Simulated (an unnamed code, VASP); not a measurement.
## LiBr: VASP beside the unnamed code

```
Li Br
1.0
     0.00000    2.75065    2.75065
     2.75065    0.00000    2.75065
     2.75065    2.75065    0.00000
Li Br
1 1
Direct
  0.02618 0.00365 0.99925
  0.49773 0.49968 0.50006
```

Alike in both runs: task single point; functional PBE; k mesh 3 × 3 × 3; no spin polarisation.

```csv
,VASP,unnamed code
version,VASP 6.6.1,unnamed code
potentials or method,"VASP PAW PBE potentials, release 64 (Li_sv, Br), cutoff 750 eV","plane waves, PAW"
occupations,"gaussian, width 0.01 eV",fixed
valence electrons in the cell,10,10
```

|  | VASP | unnamed code | unnamed code less VASP |
| --- | --- | --- | --- |
| rms of the force components (eV/Å) | 0.030 | 0.030 | +0.0002 |

Atom by atom the forces differ by 0.000 eV/Å (rms over components).

The k mesh is coarse, so the values compare programs but aren't converged.
